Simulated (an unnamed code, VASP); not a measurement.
Two plane-wave programs on YSb2

File POSCAR:

```
YSb2
1.0
    1.8012540000     -3.1850150000      0.0000000000
    1.8012540000      3.1850150000      0.0000000000
    0.0000000000      0.0000000000      7.5164550000
Sb Y
2 1
Direct
    0.0000000000      0.5000000000      0.3262350000
    0.5000000000      0.0000000000      0.6737650000
    0.0000000000      0.0000000000      0.0000000000
```

File INCAR.step1:

```
SYSTEM = YSb2
PREC = Accurate ; ENCUT = 400
EDIFF = 1E-5 ; ISMEAR = -1
SIGMA = 0.05 ; LREAL = .FALSE.
LASPH = .TRUE. ; NELM = 120
ALGO = Normal ; ISIF = 2
LWAVE = .TRUE. ; LCHARG = .FALSE.
NBANDS = 18 ; GGA = PE
GGA_COMPAT = .FALSE.
```

The input INCAR.step2:

```
SYSTEM = YSb2
PREC = Accurate ; ENCUT = 400
EDIFF = 1E-6 ; ISMEAR = -1
SIGMA = 0.05 ; LREAL = .FALSE.
LASPH = .TRUE. ; NELM = 120
ALGO = Normal ; ISIF = 2
LWAVE = .FALSE. ; LCHARG = .FALSE.
GGA = PE ; LHFCALC = .TRUE.
AEXX = 0.1 ; HFSCREEN = 0.2078699
PRECFOCK = Normal ; NBANDS = 18
ISTART = 1 ; GGA_COMPAT = .FALSE.
```

File KPOINTS:

```
Automatic mesh
0
G
  5 5 2
  0 0 0
```

The input input.yaml:

```yaml
crystal:
  lattice:
    - [1.801254, -3.185015, 0.0]
    - [1.801254, 3.185015, 0.0]
    - [0.0, 0.0, 7.516455]
  atoms:
    - { symbol: Sb, position: [0.0, 0.5, 0.326235] }
    - { symbol: Sb, position: [0.5, 0.0, 0.673765] }
    - { symbol: "Y", position: [0.0, 0.0, 0.0] }
hamiltonian:
  xc:
    exchange: pbe
    correlation: pbe
    exx: { coeff: 0.1, omega: 0.2078699 }
  pseudopotentials: { kind: paw }
kpoints:
  mp_grid: { grid: [5, 5, 2] }
scf:
  occupations: { method: fermi_dirac, width: 0.05 }
output:
  forces: true
  stress: true
  eigenvalues: true
  write_density: true
  write_potential: true
  elf: true
  volumetric_format: npy
```

Alike in both runs: task single point; functional PBE-based screened hybrid with a share of 0.1 of exact exchange and HFSCREEN = 0.2078699; k mesh 5 × 5 × 2; occupations fermi-dirac, width 0.05 eV; no spin polarisation.

|  | VASP | unnamed code |
| --- | --- | --- |
| version | VASP 6.6.1 | unnamed code |
| potentials or method | VASP PAW PBE potentials, release 64 (Sb, Y_sv) | unnamed-code PAW |
| plane-wave cutoff (eV) | 400 | 420 |
| valence electrons in the cell | 21 | 41 |

The unnamed code gave:

```
gap on the k mesh at the Fermi level (eV)                     : none
pressure (GPa)                                                : -0.8
traceless stress, the component that is largest in VASP (GPa) : -1.00
rms of the force components (eV/Å)                            : 0.098
```

Task: Estimate VASP's values.

Result: gap on the k mesh at the Fermi level (eV): none; pressure (GPa): -1.1; traceless stress, the component that is largest in VASP (GPa): -1.06; rms of the force components (eV/Å): 0.100.

VASP's potentials were made for PBE, not for PBE-based screened hybrid. Atom by atom the forces differ by 0.002 eV/Å (rms over components). A gap of «none» marks a metal or a gap that the smearing closes. VASP's potentials hold 21 valence electrons a cell and the unnamed code's 41, so a difference there can come from the potentials and not from the codes.

The k mesh is coarse, so the values compare programs but aren't converged. Neither program's run includes spin-orbit coupling.

Time and hardware:

|  | VASP | unnamed code |
| --- | --- | --- |
| wall time | not given | 26 s |
| run on | 1 core | 2 threads |
| processor | Intel Xeon 8259CL | Intel Xeon 6975P-C (Granite Rapids) |
| launch command | `mpirun -np 1 vasp_std > vasp.out` | `dft run input.yaml --threads 2 --pin off --max-ram 5632MiB --backend cpu --events-out ev --progress --plain --runs-dir out` |

Each run was timed once on a host shared with other jobs, which can slow it. A time includes anything else that the run computed. The unnamed code was a development build. These times show the scale of the cost.
